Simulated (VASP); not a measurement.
# TiC (Fm-3m) in VASP: a series of runs, part 2 of 2

VASP 6.6.1.

## Step 3: Single point, LDA

Contents of INCAR:

```
  ALGO = Normal
  EDIFF = 1E-6
  ENCUT = 600
  GGA = CA
  GGA_COMPAT = F
  ISIF = 2
  ISMEAR = 0
  LASPH = T
  LCHARG = F
  LREAL = F
  LWAVE = F
  NBANDS = 15
  NELM = 120
  PREC = Accurate
  SIGMA = 0.1
```

Contents of KPOINTS:

```
k-points
0
Gamma
  16 16 16
```

Contents of POSCAR:

```
TiC
1.0
    0.0000000000      2.1303901212      2.1303901212
    2.1303901212      0.0000000000      2.1303901212
    2.1303901212      2.1303901212      0.0000000000
Ti C
1 1
Direct
    0.0000000000      0.0000000000      0.0000000000
    0.5000000000      0.5000000000      0.5000000000
```

Potentials or basis: VASP PAW LDA potentials, release 64 (Ti_sv, C).

Run with:

```bash
cat potpaw_LDA.64/Ti_sv/POTCAR potpaw_LDA.64/C/POTCAR > POTCAR
mpirun -np 1 vasp_std > vasp.out
```

OUTCAR:

```text
EDIFF = 1E-6
   ENCUT = 600
   GGA = CA
   ISIF = 2
   ISMEAR = 0
   LASPH = T
   LREAL = F
   NELM = 120
   PREC = Accurate

 ion  position               nearest neighbor table
   1  0.000  0.000  0.000-   2 2.13   2 2.13   2 2.13   2 2.13   2 2.13   2 2.13
   2  0.500  0.500  0.500-   1 2.13   1 2.13   1 2.13   1 2.13   1 2.13   1 2.13

  LATTYP: Found a face centered cubic cell.
 ALAT       =     4.2607802424

  Lattice vectors:

 A1 = (   0.0000000000,   2.1303901212,   2.1303901212)
 A2 = (   2.1303901212,   0.0000000000,   2.1303901212)
 A3 = (   2.1303901212,   2.1303901212,   0.0000000000)

Analysis of symmetry for initial positions (statically):
=====================================================================
 Subroutine PRICEL returns:
 Original cell was already a primitive cell.

 Routine SETGRP: Setting up the symmetry group for a
 face centered cubic supercell.

 Subroutine GETGRP returns: Found 48 space group operations
 (whereof 48 operations were pure point group operations)
 out of a pool of 48 trial point group operations.

The static configuration has the point symmetry O_h .

Analysis of symmetry for dynamics (positions and initial velocities):
=====================================================================
 Subroutine PRICEL returns:
 Original cell was already a primitive cell.

 Routine SETGRP: Setting up the symmetry group for a
 face centered cubic supercell.

 Subroutine GETGRP returns: Found 48 space group operations
 (whereof 48 operations were pure point group operations)
 out of a pool of 48 trial point group operations.

The dynamic configuration has the point symmetry O_h .

 Subroutine INISYM returns: Found 48 space group operations
 (whereof 48 operations are pure point group operations),
 and found     1 'primitive' translations

----------------------------------------------------------------------------------------

                                     Primitive cell

  volume of cell :      19.3378

  direct lattice vectors                    reciprocal lattice vectors
     0.000000000  2.130390121  2.130390121    -0.234698798  0.234698798  0.234698798
     2.130390121  0.000000000  2.130390121     0.234698798 -0.234698798  0.234698798
     2.130390121  2.130390121  0.000000000     0.234698798  0.234698798 -0.234698798

  length of vectors
     3.012826603  3.012826603  3.012826603     0.406510242  0.406510242  0.406510242

  position of ions in fractional coordinates (direct lattice)
     0.000000000  0.000000000  0.000000000
     0.500000000  0.500000000  0.500000000

  ion indices of the primitive-cell ions
   primitive index   ion index
                 1           1
                 2           2

----------------------------------------------------------------------------------------

 KPOINTS: k-points

Automatic generation of k-mesh.
 Grid dimensions read from file:
 generate k-points for:   16   16   16

 Generating k-lattice:

  Cartesian coordinates                     Fractional coordinates (reciprocal lattice)
    -0.014668675  0.014668675  0.014668675     0.062500000  0.000000000  0.000000000
     0.014668675 -0.014668675  0.014668675     0.000000000  0.062500000  0.000000000
[... 41 lines left out ...]
   number of dos      NEDOS =    301   number of ions     NIONS =      2
   total plane-waves  NPLWV =  13824
   dimension x,y,z NGX =    24 NGY =   24 NGZ =   24
   dimension x,y,z NGXF=    48 NGYF=   48 NGZF=   48
   ions per type =               1   1
   NGX,Y,Z   is equivalent  to a cutoff of  13.24, 13.24, 13.24 a.u.
   NGXF,Y,Z  is equivalent  to a cutoff of  26.49, 26.49, 26.49 a.u.
 SYSTEM =  unknown system
   PREC   = accura    normal or accurate (medium, high low for compatibility)
   ISTART =      0    job   : 0-new  1-cont  2-samecut
   ICHARG =      2    charge: 1-file 2-atom 10-const
   ISPIN  =      1    spin polarized calculation?
   LNONCOLLINEAR =      F non collinear calculations
   LSORBIT =      F    spin-orbit coupling
   LASPH  =      T    aspherical Exc in radial PAW
   ENCUT  =  600.0 eV  44.10 Ry    6.64 a.u.   6.02  6.02  6.02*2*pi/ulx,y,z
   NELM   =    120;   NELMIN=  2; NELMDL= -5     # of ELM steps
   EDIFF  = 0.1E-05   stopping-criterion for ELM
   LREAL  =      F    real-space projection
   EDIFFG = 0.1E-04   stopping-criterion for IOM
   NSW    =      0    number of steps for IOM
   IBRION =     -1    ionic relax: 0-MD 1-quasi-New 2-CG
   NFREE  =      0    steps in history (QN), initial steepest desc. (CG)
   ISIF   =      2    stress and relaxation
   ISYM   =      2    0-nonsym 1-usesym 2-fastsym
   POTIM  = 0.5000    time-step for ionic-motion
   TEBEG  =    0.0;   TEEND  =   0.0 temperature during run
   PSTRESS=    0.0 pullay stress
   NELECT =      16.0000    total number of electrons
   NUPDOWN=      -1.0000    fix difference up-down
   EMIN   =  10.00;   EMAX   =-10.00  energy-range for DOS
   EFERMI =   0.00;   METHOD = LEGACY
   ISMEAR =     0;   SIGMA  =   0.10  broadening in eV -4-tet -1-fermi 0-gaus
   EFERMI_NEDOS =   21; number of points for ismear=-14 and -15
   IALGO  =     38    algorithm
   IMIX   =      4    mixing-type and parameters
     AMIX     =   0.40;   BMIX     =  1.00
     AMIX_MAG =   1.60;   BMIX_MAG =  1.00
  volume/ion in A,a.u.               =       9.67        65.25
  Fermi-wavevector in a.u.,A,eV,Ry     =   1.536900  2.904320 32.137811  2.362062
  Thomas-Fermi vector in A             =   2.643484
   LORBIT       =      0    0 simple, 1 ext, 2 COOP (PROOUT), +10 PAW based schemes
   GGA     = CA    functional components
   LHFCALC =     F    Hartree Fock is set to
   AEXX    =    0.0000 exact exchange contribution
   IVDW    =     0    specifies the selected vdW correction
   LEPSILON=     F    determine dielectric tensor
   LRPA    =     F    only Hartree local field effects (RPA)
 non-spin polarized calculation
 Gauss-broadening in eV      SIGMA  =   0.10
  energy-cutoff  :      600.00
  volume of cell :       19.34
 maximum number of plane-waves:       660
   NGX = 13   NGY = 13   NGZ = 13

 number of electron      16.0000003 magnetization

 Free energy of the ion-electron system (eV)
  ---------------------------------------------------
  ext. energy  EPLUGINS =         0.00000000
  ---------------------------------------------------
  free energy    TOTEN  =       -20.53986050 eV

  energy without entropy =      -20.53802339  energy(sigma->0) =      -20.53894194

 E-fermi :   9.8116     XC(G=0): -13.2319

 val. band max:        9.7950288953   @ k =   0.1250   0.0625   0.0000
 cond. band min:       9.8640271308   @ k =   0.5000   0.5000   0.0000
 fundamental gap:      0.0689982355
 Fermi energy:         9.8115903351

 k-point     1 :       0.0000    0.0000    0.0000
  band No.  band energies     occupation
      1     -45.9113      2.00000
      2     -22.2878      2.00000
      3     -22.2878      2.00000
      4     -22.2878      2.00000
      5      -2.6062      2.00000
      6      10.4744      0.00000
      7      10.4744      0.00000
      8      10.4744      0.00000
      9      11.5787      0.00000
     10      11.5787      0.00000
     11      11.5787      0.00000
     12      11.6459      0.00000
     13      11.6459      0.00000
     14      21.1763      0.00000
[... 401 lines left out ...]
      2     -22.3462      2.00000
      3     -22.3038      2.00000
      4     -22.2890      2.00000
      5      -2.3561      2.00000
      6       9.5793      1.99898
      7       9.7395      1.69228
      8       9.7879      1.26188
      9      10.5933      0.00000
     10      11.2496      0.00000
     11      12.1832      0.00000
     12      12.8193      0.00000
     13      13.7174      0.00000
     14      21.5499      0.00000
     15      24.2152      0.00000

 [... further k-points ...]

------------------------ aborting loop because EDIFF is reached ----------------------------------------

  FORCE on cell =-STRESS in cart. coord.  units (eV):
  Direction    XX          YY          ZZ          XY          YZ          ZX
  --------------------------------------------------------------------------------------
  -------------------------------------------------------------------------------------
  Total        0.0707284      0.0707284      0.0707284      0.0000000      0.0000000      0.0000000
  in kB        5.8599938      5.8599938      5.8599938      0.0000000      0.0000000      0.0000000
  external PRESSURE =       5.8599938 kB  Pullay stress =       0.0000000 kB

 VOLUME and BASIS-vectors are now :
 -----------------------------------------------------------------------------
  energy-cutoff  :      600.00
  volume of cell :       19.34
      direct lattice vectors                 reciprocal lattice vectors
     0.000000000  2.130390121  2.130390121    -0.234698798  0.234698798  0.234698798
     2.130390121  0.000000000  2.130390121     0.234698798 -0.234698798  0.234698798
     2.130390121  2.130390121  0.000000000     0.234698798  0.234698798 -0.234698798

 POSITION                                       TOTAL-FORCE (eV/Angst)
 -----------------------------------------------------------------------------------
      0.00000      0.00000      0.00000         0.000000      0.000000      0.000000
      2.13039      2.13039      2.13039        -0.000000     -0.000000     -0.000000
 -----------------------------------------------------------------------------------
    total drift:                                0.000000     -0.000000     -0.000000

  FREE ENERGIE OF THE ION-ELECTRON SYSTEM (eV)
  ---------------------------------------------------
  free  energy   TOTEN  =       -20.5398605037 eV

  energy  without entropy=      -20.5380233852  energy(sigma->0) =      -20.53894194
```

OSZICAR:

```text
N       E                     dE             d eps       ncg     rms          rms(c)
DAV:   1     0.123204532834E+03    0.12320E+03   -0.88208E+03  4358   0.141E+03
DAV:   2    -0.180604114715E+02   -0.14126E+03   -0.13221E+03  4665   0.353E+02
DAV:   3    -0.257087698516E+02   -0.76484E+01   -0.75236E+01  5633   0.792E+01
DAV:   4    -0.259692790531E+02   -0.26051E+00   -0.26031E+00  5435   0.133E+01
DAV:   5    -0.259761265763E+02   -0.68475E-02   -0.68465E-02  5676   0.184E+00    0.190E+01
DAV:   6    -0.211505046734E+02    0.48256E+01   -0.11503E+01  6262   0.566E+01    0.679E+00
DAV:   7    -0.205790575697E+02    0.57145E+00   -0.20206E+00  5117   0.205E+01    0.526E+00
DAV:   8    -0.205494275647E+02    0.29630E-01   -0.11606E-01  4951   0.374E+00    0.318E+00
DAV:   9    -0.205430870960E+02    0.63405E-02   -0.77550E-02  5726   0.326E+00    0.775E-01
DAV:  10    -0.205412584453E+02    0.18287E-02   -0.10075E-02  5792   0.143E+00    0.562E-01
DAV:  11    -0.205398995839E+02    0.13589E-02   -0.26285E-03  4966   0.727E-01    0.115E-01
DAV:  12    -0.205398704019E+02    0.29182E-04   -0.26850E-04  4952   0.180E-01    0.451E-02
DAV:  13    -0.205398607276E+02    0.96743E-05   -0.20123E-05  5449   0.399E-02    0.651E-03
DAV:  14    -0.205398605037E+02    0.22383E-06   -0.46044E-07  3515   0.611E-03
   1 F= -.20539861E+02 E0= -.20538942E+02  d E =-.183712E-02
```

stdout:

```text
POSCAR found type information on POSCAR TiC
 POSCAR found :  2 types and       2 ions
 scaLAPACK will be used
 LDA part: xc-table for (Slater(with rela. corr.)+CA(PZ))
 , standard interpolation
 POSCAR, INCAR and KPOINTS ok, starting setup
 FFT: planning ... GRIDC
 FFT: planning ... GRID_SOFT
 FFT: planning ... GRID
 WAVECAR not read
 entering main loop
```

It took 18 s on 1 thread of Intel Xeon 8481C, shared host; peak memory 0.17 GiB.

Results:

| Item | Value |
| --- | --- |
| Free energy | -20.5399 eV |
| Pressure | 0.6 GPa |
| Band gap on the k mesh | zero (bands 8 and 9 overlap by 1.07 eV) |

Levels at points of the mesh, in eV from the Fermi level:
```
           k point  band 5  band 6  band 7  band 8  band 9  band 10  band 11  band 12
(0.00, 0.00, 0.00)  -12.42    0.66    0.66    0.66    1.77     1.77     1.77     1.83
(0.50, 0.00, 0.00)   -8.64   -6.03   -3.04   -3.04    3.09     3.09     4.37     8.57
(0.50, 0.50, 0.00)  -10.11   -3.38   -1.81    0.05    0.05     2.92     3.73     3.73
```

The gap in the log of VASP goes by the Fermi energy; the results here count the filled bands.